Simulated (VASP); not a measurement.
A run of VASP 6.6.1 is set up as follows.

File INCAR:

```
PREC = Accurate
ENCUT = 500
EDIFF = 1E-7
ISMEAR = 0
SIGMA = 0.1
LREAL = F
LASPH = T
NELM = 120
ALGO = Normal
ISIF = 3
LWAVE = F
LCHARG = F
GGA = PE
IBRION = 2
NSW = 80
EDIFFG = -0.02
GGA_COMPAT = F
NELMIN = 4
```

KPOINTS

```
Automatic mesh
0
Gamma
  8 8 8
```

The input POSCAR:

```
Pt
1.0
    2.6257217086      0.0000000000      0.0000000000
    0.0000000000      2.6257217086      0.0000000000
    0.0000000000      0.0000000000      2.6257217086
Pt
1
Direct
    0.0000000000      0.0000000000      0.0000000000
```

Potentials or basis: VASP PAW PBE potentials, release 64 (Pt).

Launch:

```sh
$ cat potpaw_PBE.64/Pt/POTCAR > POTCAR
$ mpirun -np 1 vasp_std > vasp.out
```

**Question.** Estimate the relaxed volume.

**Answer.** 18.08 Å³/atom.

**Question.** What does it give for the band gap on the k mesh?

**Answer.** Zero (bands 5 and 6 overlap by 2.97 eV).

**Question.** What does it give for the space group after relaxing (to 0.1 Å)?

**Answer.** Pm-3m (No. 221).

**Question.** What does it give for the relaxed cell?

**Answer.** a = 2.624 Å, b = 2.624 Å, c = 2.624 Å, α = 90.00°, β = 90.00°, γ = 90.00°.

Final structure:
```yaml
crystal:
  lattice:
    - [2.62447, 0.00000, 0.00000]
    - [0.00000, 2.62447, 0.00000]
    - [0.00000, 0.00000, 2.62447]
  atoms:
    - { symbol: Pt, position: [0.00000, 0.00000, 0.00000] }
```

Caveat: spin-orbit coupling is left out, which moves the levels of the heavy elements.

Time and hardware: the PBE cell relaxation behind this took 11 s (wall time) on one MPI rank of Intel Xeon 8481C. The host was shared with other jobs, which can slow a run.
